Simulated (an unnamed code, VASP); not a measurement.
# Ti3H in VASP and in the unnamed code

```xyz
8
Lattice="4.6037 0.0000 0.0000 -2.3019 3.9870 0.0000 0.0000 0.0000 22.4968" Properties=species:S:1:pos:R:3 pbc="T T T"
Ti    2.3019    1.3290    4.0000
Ti    0.0000    2.6580    4.9397
Ti    0.0000    0.0000    5.8795
Ti    2.3019    1.3290    6.7051
Ti    0.0000    2.6580    7.4342
Ti    0.0000    0.0000    8.4968
H    -0.3979    2.8877    9.2668
H     0.3979    2.4282    9.2668
```

Alike in both runs: task single point; functional PBE; k mesh 6 × 6 × 1; occupations gaussian, width 0.1 eV; no spin polarisation.

|  | VASP | unnamed code |
| --- | --- | --- |
| version | VASP 6.6.1 | unnamed code |
| potentials or method | VASP PAW PBE potentials, release 64 (Ti_sv, H) | scalar-relativistic, plane waves, PAW |
| plane-wave cutoff (eV) | 520 | 420 |
| valence electrons in the cell | 74 | 74 |

The unnamed code gave:

- gap on the k mesh at the Fermi level (eV): none
- rms of the force components (eV/Å): 0.334
- work function, face that differs most (eV): 2.81

Task: Estimate VASP's values.

Result: gap on the k mesh at the Fermi level (eV): none; rms of the force components (eV/Å): 0.331; work function, face that differs most (eV): 2.81.

Atom by atom the forces differ by 0.006 eV/Å (rms over components). A gap of «none» marks a metal or a gap that the smearing closes. The functional is the same, so the differences come from potentials, cutoffs and numerics.

Cost of the runs:

- unnamed code: 29 s of wall time on 1 thread of an Intel Xeon Platinum 8488C (Sapphire Rapids), started by `dft run input.yaml --threads 1 --pin off --max-ram 3072MiB --backend cpu --events-out ev --progress --plain --runs-dir out`.

Each run was timed once on a shared host, so it is rough. A run may also have computed things that aren't shown. The unnamed code was a development build. These times show the scale of the cost.
